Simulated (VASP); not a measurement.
Set up this calculation in VASP 6.6.1, as the native input.

```
Task                   : molecular dynamics
Functional             : PBE
Potentials or basis    : VASP PAW PBE potentials, release 64 (Si, Ti_sv)
Cutoff                 : 520 eV
k mesh                 : 2 × 2 × 2
Occupations            : fermi-dirac, width 0.05 eV
Spin                   : no spin polarisation
Dipole correction      : no
Further INCAR settings : LREAL = Auto; ALGO = Normal; EDIFF = 1e-05; ISYM = 0; IBRION = 0; POTIM = 2.0; NSW = 40
```

The structure of TiSi16 (a cell with a defect) lies in POSCAR:

```
TiSi16
1.0
    0.0000000000      5.4300000000      5.4300000000
    5.4300000000      0.0000000000      5.4300000000
    5.4300000000      5.4300000000      0.0000000000
Si Ti
16 1
Direct
    0.0041654200      0.0038980200     -0.0119838100
    0.1288693000      0.1281699500      0.1214627500
    0.0040327300      0.0039259600      0.5040327300
    0.1249595400      0.1250551900      0.6249595400
   -0.0040341100      0.5011415200      0.0016820000
    0.1288607300      0.6214723300      0.1214216900
    0.0040198700      0.4880248800      0.5040198700
    0.1287445200      0.6212631700      0.6287445200
    0.5017650300     -0.0047355500      0.0017650300
    0.6217811100      0.1281770400      0.1217811100
    0.4880161900      0.0038980200      0.5041654200
    0.6214627500      0.1281699500      0.6288693000
    0.5017595500      0.5011311900      0.0017595500
    0.6253258800      0.6246317500      0.1253258800
    0.5016820000      0.5011415200      0.4959658900
    0.6214216900      0.6214723300      0.6288607300
    0.8751704500      0.8748109300      0.3751704500
```

One way to write it, as run:

INCAR

```
SYSTEM = TiSi16
PREC = Accurate
ENCUT = 520
EDIFF = 1E-5
ISMEAR = -1
SIGMA = 0.05
LREAL = Auto
LASPH = .True.
NELM = 80
ALGO = Normal
ISIF = 2
LWAVE = .False.
LCHARG = .False.
GGA = PE
IBRION = 0
NSW = 40
POTIM = 2.0
TEBEG = 1200.0
TEEND = 1200.0
ISYM = 0
NELMIN = 4
RANDOM_SEED = 127099 0 0
MDALGO = 1
ANDERSEN_PROB = 0.0
```

KPOINTS

```
regular mesh
0
Gamma
  2 2 2
  0 0 0
```

Potentials or basis: VASP PAW PBE potentials, release 64 (Si, Ti_sv).

Launch:

```bash
$ cat potpaw_PBE.64/Si/POTCAR potpaw_PBE.64/Ti_sv/POTCAR > POTCAR
$ mpirun -np 1 vasp_std > vasp.out
```

Run time: 80 min on 1 thread of AMD EPYC (Zen 3), with other jobs on the host, peak memory 0.66 GiB.
